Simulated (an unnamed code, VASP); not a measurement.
# Zr: VASP beside the unnamed code

INCAR

```
ALGO     = Normal         # electronic algorithm
EDIFF    = 1E-7           # SCF threshold, eV
ENCUT    = 520            # plane-wave cutoff, eV
GGA      = RP             # functional
ISIF     = 2              # what is computed and relaxed
ISMEAR   = -1             # smearing method
LASPH    = True           # aspherical terms in the spheres
LCHARG   = False          # write CHGCAR
LREAL    = False          # projectors in reciprocal space
LWAVE    = False          # write WAVECAR
NBANDS   = 32             # bands
NELM     = 100            # most SCF steps
PREC     = Accurate       # precision mode
SIGMA    = 0.1            # smearing width, eV
```

KPOINTS

```
k-points
0
Gamma
  13 13 4
```

Contents of POSCAR:

```
Zr
1.0
    3.3347873905      0.0000000000      0.0000000000
   -1.6673936952      2.8880105964      0.0000000000
    0.0000000000      0.0000000000     10.7738866714
Zr
4
Direct
    0.0000000000      1.0000000000      1.0000000000
    0.0000000000      1.0000000000      0.5000000000
    0.3333333333      0.6666666667      0.2500000000
    0.6666666667      0.3333333333      0.7500000000
```

Input for the unnamed code:

```yaml
crystal:
  lattice:
    - [3.3347873905, 0.0, 0.0]
    - [-1.6673936952, 2.8880105964, 0.0]
    - [0.0, 0.0, 10.7738866714]
  atoms:
    - { symbol: Zr, position: [0.0, 1.0, 1.0] }
    - { symbol: Zr, position: [0.0, 1.0, 0.5] }
    - { symbol: Zr, position: [0.3333333333, 0.6666666667, 0.25] }
    - { symbol: Zr, position: [0.6666666667, 0.3333333333, 0.75] }
hamiltonian:
  xc: rpbe
  pseudopotentials:
    kind: paw
    paw:
      Zr: "pseudopotentials/Zr.paw"
basis:
  ecutwfc: 420
  fft_grid_basis: typed
kpoints:
  mp_grid: { grid: [13, 13, 4], shift: [0, 0, 0] }
magnetization:
  spin_polarized: false
scf:
  occupations: { method: fermi_dirac, width: 0.1 }
  lower_state_search: "off"
output:
  stress: true
```

Alike in both runs: task single point; functional RPBE; k mesh 13 × 13 × 4; occupations fermi-dirac, width 0.1 eV; no spin polarisation.

|  | VASP | unnamed code |
| --- | --- | --- |
| version | VASP 6.6.1 | unnamed code |
| potentials or method | VASP PAW PBE potentials, release 64 (Zr_sv) | plane waves (420 eV) with PAW, scalar-relativistic |
| plane-wave cutoff (eV) | 520 | 420 |
| valence electrons in the cell | 48 | 48 |

```csv
,VASP,unnamed code,unnamed code less VASP
pressure (GPa),-5.8,-5.8,+0.02
"traceless stress, the component that is largest in VASP (GPa)",-0.25,-0.25,+0.004
```

VASP's potentials were made for PBE, not for RPBE.
